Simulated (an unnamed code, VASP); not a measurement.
**One calculation of Sb2Pt, two programs**

Contents of INCAR:

```
SYSTEM = Sb2Pt
  PREC = Accurate
  ENCUT = 500
  EDIFF = 1E-6
  ISMEAR = 0
  SIGMA = 0.1
  LREAL = .FALSE.
  LASPH = .TRUE.
  NELM = 120
  ALGO = Normal
  ISIF = 2
  LWAVE = .FALSE.
  LCHARG = .TRUE.
  GGA = PE
  LELF = .TRUE.
  LVHAR = .TRUE.
  NBANDS = 17
  GGA_COMPAT = .FALSE.
```

The input KPOINTS:

```
regular mesh
0
G
  6 6 6
  0 0 0
```

Contents of POSCAR:

```
Sb2Pt
1.0
    0.0000000000      3.2069532881      3.2069532881
    3.2069532881      0.0000000000      3.2069532881
    3.2069532881      3.2069532881      0.0000000000
Sb Pt
2 1
Direct
    0.2500000000      0.2500000000      0.2500000000
    0.7500000000      0.7500000000      0.7500000000
    0.0000000000      0.0000000000      0.0000000000
```

Input for the unnamed code:

```yaml
crystal:
  lattice:
    - [0.0, 3.2069532881, 3.2069532881]
    - [3.2069532881, 0.0, 3.2069532881]
    - [3.2069532881, 3.2069532881, 0.0]
  atoms:
    - { symbol: Sb, position: [0.25, 0.25, 0.25] }
    - { symbol: Sb, position: [0.75, 0.75, 0.75] }
    - { symbol: Pt, position: [0.0, 0.0, 0.0] }
basis:
  ecutwfc: 420
kpoints:
  mp_grid: { grid: [6, 6, 6] }
hamiltonian:
  xc: pbe
scf:
  occupations: { method: gaussian, width: 0.1 }
output:
  forces: true
  stress: true
  eigenvalues: true
```

Alike in both runs: task single point; functional PBE; k mesh 6 × 6 × 6; occupations gaussian, width 0.1 eV; no spin polarisation.

|  | VASP | unnamed code |
| --- | --- | --- |
| version | VASP 6.6.1 | unnamed code |
| potentials or method | VASP PAW PBE potentials, release 64 (Sb, Pt) | scalar-relativistic, plane waves, PAW |
| plane-wave cutoff (eV) | 500 | 420 |
| valence electrons in the cell | 20 | 48 |

The unnamed code gave:

```
gap on the k mesh at the Fermi level (eV) : none
pressure (GPa)                            : 13.2
```

What did VASP give for the same quantities?

gap on the k mesh at the Fermi level (eV): none; pressure (GPa): 13.0.

A gap of «none» marks a metal or a gap that the smearing closes. VASP's potentials hold 20 valence electrons a cell and the unnamed code's 48, so a difference there can come from the potentials and not from the codes.

Spin-orbit coupling is off throughout.
